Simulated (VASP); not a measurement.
# B3Pt (Pm-3m) in VASP: single point with PBE

Aim: the single point of B3Pt with PBE.

Program: VASP 6.6.1. These are calculated values, not measurements. Logs are shortened: lines on timing, memory, paths and dates and some standing lists are left out, and cuts for length are marked.

### 1 The cell of the first run

Symmetry: Pm-3m, No. 221, cubic system. Conventional cell: a = 3.315 Å, b = 3.315 Å, c = 3.315 Å, α = 90.00°, β = 90.00°, γ = 90.00°. Within 3.1 Å of B (site symmetry 4/mmm) lie 8 B at 2.34 Å and 4 Pt at 2.34 Å. Pt (site symmetry m-3m) has 12 B at 2.34 Å within 3.1 Å.

### 2 Single point, PBE

File INCAR:

```
SYSTEM = B3Pt
  ALGO = Normal
  EDIFF = 1E-6
  ENCUT = 500
  GGA = PE
  GGA_COMPAT = .False.
  ISIF = 2
  ISMEAR = 0
  LASPH = .True.
  LCHARG = .True.
  LELF = .True.
  LREAL = .False.
  LVHAR = .True.
  LWAVE = .False.
  NBANDS = 18
  NELM = 120
  PREC = Accurate
  SIGMA = 0.1
```

File KPOINTS:

```
k-points
0
Gamma
  14 14 14
  0 0 0
```

File POSCAR:

```
B3Pt
1.0
    3.3146901219      0.0000000000      0.0000000000
    0.0000000000      3.3146901219      0.0000000000
    0.0000000000      0.0000000000      3.3146901219
B Pt
3 1
Direct
    0.0000000000      0.5000000000      0.5000000000
    0.5000000000      0.0000000000      0.5000000000
    0.5000000000      0.5000000000      0.0000000000
    0.0000000000      0.0000000000      0.0000000000
```

Potentials or basis: VASP PAW PBE potentials, release 64 (B, Pt).

Started as:

```console
cat potpaw_PBE.64/B/POTCAR potpaw_PBE.64/Pt/POTCAR > POTCAR
mpirun -np 1 vasp_std > vasp.out
```

OUTCAR:

```text
SYSTEM = B3Pt
   EDIFF = 1E-6
   ENCUT = 500
   GGA = PE
   ISIF = 2
   ISMEAR = 0
   LASPH = .True.
   LREAL = .False.
   NELM = 120
   PREC = Accurate

 ion  position               nearest neighbor table
   1  0.000  0.500  0.500-   4 2.34   4 2.34   4 2.34   4 2.34
   2  0.500  0.000  0.500-   4 2.34   4 2.34   4 2.34   4 2.34
   3  0.500  0.500  0.000-   4 2.34   4 2.34   4 2.34   4 2.34
   4  0.000  0.000  0.000-   1 2.34   2 2.34   3 2.34   1 2.34   2 2.34   1 2.34   3 2.34   1 2.34
                             2 2.34   3 2.34   2 2.34   3 2.34

  LATTYP: Found a simple cubic cell.
 ALAT       =     3.3146901219

  Lattice vectors:

 A1 = (   3.3146901219,   0.0000000000,   0.0000000000)
 A2 = (   0.0000000000,   3.3146901219,   0.0000000000)
 A3 = (   0.0000000000,   0.0000000000,   3.3146901219)

Analysis of symmetry for initial positions (statically):
=====================================================================
 Subroutine PRICEL returns:
 Original cell was already a primitive cell.

 Routine SETGRP: Setting up the symmetry group for a
 simple cubic supercell.

 Subroutine GETGRP returns: Found 48 space group operations
 (whereof 48 operations were pure point group operations)
 out of a pool of 48 trial point group operations.

The static configuration has the point symmetry O_h .

Analysis of symmetry for dynamics (positions and initial velocities):
=====================================================================
 Subroutine PRICEL returns:
 Original cell was already a primitive cell.

 Routine SETGRP: Setting up the symmetry group for a
 simple cubic supercell.

 Subroutine GETGRP returns: Found 48 space group operations
 (whereof 48 operations were pure point group operations)
 out of a pool of 48 trial point group operations.

The dynamic configuration has the point symmetry O_h .

 Subroutine INISYM returns: Found 48 space group operations
 (whereof 48 operations are pure point group operations),
 and found     1 'primitive' translations

----------------------------------------------------------------------------------------

                                     Primitive cell

  volume of cell :      36.4191

  direct lattice vectors                    reciprocal lattice vectors
     3.314690122  0.000000000  0.000000000     0.301687326  0.000000000  0.000000000
[... 90 lines left out ...]
   EDIFF  = 0.1E-05   stopping-criterion for ELM
   LREAL  =      F    real-space projection
   EDIFFG = 0.1E-04   stopping-criterion for IOM
   NSW    =      0    number of steps for IOM
   IBRION =     -1    ionic relax: 0-MD 1-quasi-New 2-CG
   NFREE  =      0    steps in history (QN), initial steepest desc. (CG)
   ISIF   =      2    stress and relaxation
   ISYM   =      2    0-nonsym 1-usesym 2-fastsym
   POTIM  = 0.5000    time-step for ionic-motion
   TEBEG  =    0.0;   TEEND  =   0.0 temperature during run
   PSTRESS=    0.0 pullay stress
   NELECT =      19.0000    total number of electrons
   NUPDOWN=      -1.0000    fix difference up-down
   EMIN   =  10.00;   EMAX   =-10.00  energy-range for DOS
   EFERMI =   0.00;   METHOD = LEGACY
   ISMEAR =     0;   SIGMA  =   0.10  broadening in eV -4-tet -1-fermi 0-gaus
   EFERMI_NEDOS =   21; number of points for ismear=-14 and -15
   IALGO  =     38    algorithm
   IMIX   =      4    mixing-type and parameters
     AMIX     =   0.40;   BMIX     =  1.00
     AMIX_MAG =   1.60;   BMIX_MAG =  1.00
  volume/ion in A,a.u.               =       9.10        61.44
  Fermi-wavevector in a.u.,A,eV,Ry     =   1.317902  2.490474 23.631490  1.736866
  Thomas-Fermi vector in A             =   2.447910
   LORBIT       =      0    0 simple, 1 ext, 2 COOP (PROOUT), +10 PAW based schemes
   GGA     = PE    functional components
   LHFCALC =     F    Hartree Fock is set to
   AEXX    =    0.0000 exact exchange contribution
   IVDW    =     0    specifies the selected vdW correction
   LEPSILON=     F    determine dielectric tensor
   LRPA    =     F    only Hartree local field effects (RPA)
 non-spin polarized calculation
 Gauss-broadening in eV      SIGMA  =   0.10
  energy-cutoff  :      500.00
  volume of cell :       36.42
 maximum number of plane-waves:       952
   NGX = 13   NGY = 13   NGZ = 13

 number of electron      19.0000000 magnetization

 Free energy of the ion-electron system (eV)
  ---------------------------------------------------
  ext. energy  EPLUGINS =         0.00000000
  ---------------------------------------------------
  free energy    TOTEN  =       -20.66729534 eV

  energy without entropy =      -20.65452036  energy(sigma->0) =      -20.66090785

 E-fermi :  10.6435     XC(G=0): -12.7707

 val. band max:       10.6380188091   @ k =   0.3571   0.3571   0.3571
 cond. band min:      10.6442845741   @ k =   0.5000   0.2143   0.1429
 fundamental gap:      0.0062657650
 Fermi energy:        10.6434627704

 k-point     1 :       0.0000    0.0000    0.0000
  band No.  band energies     occupation
      1      -4.9803      2.00000
      2       2.3845      2.00000
      3       2.3845      2.00000
      4       5.6709      2.00000
      5       5.6709      2.00000
      6       5.6709      2.00000
[... 481 lines left out ...]
      5       3.5388      2.00000
      6       4.6940      2.00000
[... 10 lines left out ...]
     17      17.2188      0.00000
     18      20.0790      0.00000

 [... further k-points ...]

------------------------ aborting loop because EDIFF is reached ----------------------------------------

  FORCE on cell =-STRESS in cart. coord.  units (eV):
  Direction    XX          YY          ZZ          XY          YZ          ZX
  --------------------------------------------------------------------------------------
  -------------------------------------------------------------------------------------
  Total       -0.0502211     -0.0502211     -0.0502211      0.0000000      0.0000000     -0.0000000
  in kB       -2.2093674     -2.2093674     -2.2093674      0.0000000      0.0000000     -0.0000000
  external PRESSURE =      -2.2093674 kB  Pullay stress =       0.0000000 kB

 VOLUME and BASIS-vectors are now :
 -----------------------------------------------------------------------------
  energy-cutoff  :      500.00
  volume of cell :       36.42
      direct lattice vectors                 reciprocal lattice vectors
     3.314690122  0.000000000  0.000000000     0.301687326  0.000000000  0.000000000
     0.000000000  3.314690122  0.000000000     0.000000000  0.301687326  0.000000000
     0.000000000  0.000000000  3.314690122     0.000000000  0.000000000  0.301687326

 POSITION                                       TOTAL-FORCE (eV/Angst)
 -----------------------------------------------------------------------------------
      0.00000      1.65735      1.65735         0.000000      0.000000      0.000000
      1.65735      0.00000      1.65735         0.000000      0.000000      0.000000
      1.65735      1.65735      0.00000         0.000000      0.000000      0.000000
      0.00000      0.00000      0.00000         0.000000      0.000000      0.000000
 -----------------------------------------------------------------------------------
    total drift:                                0.000000      0.000000      0.000000

  FREE ENERGIE OF THE ION-ELECTRON SYSTEM (eV)
  ---------------------------------------------------
  free  energy   TOTEN  =       -20.6672953368 eV

  energy  without entropy=      -20.6545203555  energy(sigma->0) =      -20.66090785
```

OSZICAR:

```text
N       E                     dE             d eps       ncg     rms          rms(c)
DAV:   1     0.598999082713E+02    0.59900E+02   -0.83726E+03  4456   0.908E+02
DAV:   2    -0.203164845954E+02   -0.80216E+02   -0.75043E+02  5528   0.196E+02
DAV:   3    -0.227535677117E+02   -0.24371E+01   -0.23757E+01  4788   0.302E+01
DAV:   4    -0.227676557665E+02   -0.14088E-01   -0.14058E-01  4652   0.236E+00
DAV:   5    -0.227677280081E+02   -0.72242E-04   -0.72240E-04  4632   0.193E-01    0.224E+01
DAV:   6    -0.213102509782E+02    0.14575E+01   -0.10960E+01  4392   0.289E+01    0.160E+01
DAV:   7    -0.206978992029E+02    0.61235E+00   -0.16222E+00  4354   0.131E+01    0.712E+00
DAV:   8    -0.206767342472E+02    0.21165E-01   -0.98118E-02  4720   0.208E+00    0.191E+00
DAV:   9    -0.206672148794E+02    0.95194E-02   -0.16807E-02  4386   0.130E+00    0.231E-01
DAV:  10    -0.206672978661E+02   -0.82987E-04   -0.85829E-04  4524   0.205E-01    0.347E-02
DAV:  11    -0.206672990583E+02   -0.11922E-05   -0.40867E-05  4770   0.648E-02    0.346E-02
DAV:  12    -0.206672956556E+02    0.34027E-05   -0.46936E-06  4316   0.213E-02    0.810E-03
DAV:  13    -0.206672953368E+02    0.31882E-06   -0.45791E-07  2200   0.494E-03
   1 F= -.20667295E+02 E0= -.20660908E+02  d E =-.127750E-01
```

stdout:

```text
POSCAR found type information on POSCAR B Pt
 POSCAR found :  2 types and       4 ions
 scaLAPACK will be used
 LDA part: xc-table for (Slater+PW92), standard interpolation
 POSCAR, INCAR and KPOINTS ok, starting setup
 FFT: planning ... GRIDC
 FFT: planning ... GRID_SOFT
 FFT: planning ... GRID
 WAVECAR not read
 entering main loop
```

Run time: 37 s. Hardware: 1 thread of Intel Xeon 8481C, shared host; peak memory 0.19 GiB.

What came out:

* Free energy: -20.6673 eV
* Pressure: -0.2 GPa
* Band gap on the k mesh: zero (an odd number of electrons rules out a gap without spin polarisation)

Caveat: spin-orbit coupling is left out, which moves the levels of the heavy elements; an odd number of electrons without spin polarisation forces a metal; a magnetic or distorted state may lie lower.
